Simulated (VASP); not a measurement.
Input of a VASP 6.6.1 run:

INCAR

```
SYSTEM = ZrS2
PREC = Accurate
ENCUT = 400
EDIFF = 1E-6
ISMEAR = 0
SIGMA = 0.04
LREAL = .False.
LASPH = .True.
NELM = 120
ALGO = Normal
ISIF = 2
LWAVE = .False.
LCHARG = .False.
LDIPOL = .True.
IDIPOL = 3
DIPOL = 0.5 0.5 0.423
GGA = PE
IVDW = 12
NBANDS = 46
GGA_COMPAT = .False.
NELMDL = -8
```

The input KPOINTS:

```
Automatic mesh
0
Gamma
  6 6 1
  0 0 0
```

POSCAR

```
ZrS2
1.0
    0.0000000281      6.1825490789      0.0000000000
   -5.3542445765     -3.0912745151      0.0000000000
    0.0000000000      0.0000000000     21.1000000000
S Zr
6 3
Direct
    0.6666670000      0.6666670000      0.3523960546
    0.3338007162      1.0011194966      0.3523944661
    0.9993862332      0.3338313826      0.3523987998
    0.3325751229      0.3340677626      0.4941776812
    1.0008701308      0.6679433268      0.4941831802
    0.6664222414      0.9996233052      0.4941788321
    0.3332948879      0.6672142624      0.4229094549
   -0.0000496416      0.0005316699      0.4231918703
    0.6666181957      0.3338651865      0.4233274219
```

Potentials or basis: VASP PAW PBE potentials, release 64 (S, Zr_sv).

Launch:

```sh
$ cat potpaw_PBE.64/S/POTCAR potpaw_PBE.64/Zr_sv/POTCAR > POTCAR
$ mpirun -np 1 vasp_std > vasp.out
```

(1) Predict the band gap on the k mesh.

(2) What does it give for the largest force?

Results:

(1) 0.82 eV.

(2) 0.076 eV/Å.

Timing: the PBE+D3(BJ) single point behind this (9 atoms in its input) took 9 min on one MPI rank of Intel Xeon 6975P-C (Granite Rapids). The host was shared with other jobs, which can slow a run.
